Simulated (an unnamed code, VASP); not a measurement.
**One calculation of GaN, two programs**

File INCAR:

```
SYSTEM = GaN
PREC     = Accurate       ! precision mode
ENCUT    = 520            ! plane-wave cutoff, eV
EDIFF    = 1E-6           ! SCF threshold, eV
ISMEAR   = 0              ! smearing method
SIGMA    = 0.05           ! smearing width, eV
LREAL    = .False.        ! projectors in reciprocal space
LASPH    = .True.         ! aspherical terms in the spheres
NELM     = 100            ! most SCF steps
ALGO     = Normal         ! electronic algorithm
ISIF     = 2              ! what is computed and relaxed
LWAVE    = .False.        ! write WAVECAR
LCHARG   = .False.        ! write CHGCAR
NBANDS   = 46             ! bands
```

File KPOINTS:

```
regular mesh
0
Gamma
  6 6 6
  0 0 0
```

The input POSCAR:

```
GaN
1.0
    5.1049014209      0.0078483290      0.2261428592
   -0.0078483290     -4.0697651184     -0.0686800096
   -0.2261428592     -0.0686800096     -4.3992459713
Ga N
4 4
Direct
   -0.0113150955      0.5081611080      0.5008188595
    0.4961488283     -0.0211960280      0.4935965753
    0.5002303159      0.5008702256      0.0073740337
    0.0141499173      0.0007893679     -0.0069916048
    0.7681466393      0.7555144503      0.7512357821
    0.2631500565      0.2321254575      0.7460082876
    0.2237874663      0.7621529372      0.2540801600
    0.7457018719      0.2615824815      0.2538779066
```

Input for the unnamed code:

```yaml
crystal:
  lattice:
    - [5.1049014209, 0.007848329, 0.2261428592]
    - [-0.007848329, -4.0697651184, -0.0686800096]
    - [-0.2261428592, -0.0686800096, -4.3992459713]
  atoms:
    - { symbol: Ga, position: [-0.0113150955, 0.508161108, 0.5008188595] }
    - { symbol: Ga, position: [0.4961488283, -0.021196028, 0.4935965753] }
    - { symbol: Ga, position: [0.5002303159, 0.5008702256, 0.0073740337] }
    - { symbol: Ga, position: [0.0141499173, 0.0007893679, -0.0069916048] }
    - { symbol: "N", position: [0.7681466393, 0.7555144503, 0.7512357821] }
    - { symbol: "N", position: [0.2631500565, 0.2321254575, 0.7460082876] }
    - { symbol: "N", position: [0.2237874663, 0.7621529372, 0.25408016] }
    - { symbol: "N", position: [0.7457018719, 0.2615824815, 0.2538779066] }
basis:
  ecutwfc: 420
kpoints:
  mp_grid: { grid: [6, 6, 6] }
hamiltonian:
  xc: lda
scf:
  occupations: { method: gaussian, width: 0.05 }
  mixing: { preconditioner: none }
output:
  forces: true
  eigenvalues: true
  stress: true
```

Alike in both runs: task single point; functional LDA; k mesh 6 × 6 × 6; occupations gaussian, width 0.05 eV; no spin polarisation.

|  | VASP | unnamed code |
| --- | --- | --- |
| version | VASP 6.6.1 | unnamed code |
| potentials or method | VASP PAW LDA potentials, release 64 (Ga_d, N), cutoff 520 eV | scalar-relativistic, plane waves, PAW |
| valence electrons in the cell | 72 | 72 |

The unnamed code gave:

| Property | Result |
| --- | --- |
| gap on the k mesh at the Fermi level (eV) | 0.91 |
| pressure (GPa) | -3.4 |
| traceless stress, the component that is largest in VASP (GPa) | -21.76 |
| rms of the force components (eV/Å) | 1.062 |

**Question.** Estimate VASP's values.

**Answer.** gap on the k mesh at the Fermi level (eV): 0.92; pressure (GPa): -2.4; traceless stress, the component that is largest in VASP (GPa): -21.58; rms of the force components (eV/Å): 1.083.

LDA's correlation is that of Perdew and Zunger in VASP and of Perdew and Wang (1992) in the unnamed code. Atom by atom the forces differ by 0.026 eV/Å (rms over components).

Cost of the runs:

- unnamed code: 7.4 s of wall time on 2 threads of an AMD EPYC 9R45 (Zen 5), started by `dft run input.yaml --threads 2 --pin off --max-ram 5120MiB --backend cpu --events-out ev --progress --plain --runs-dir out`.

Each time is that of a single run on a host shared with other jobs, which can slow it. A run may also have computed things that aren't shown. The unnamed code was a development build.
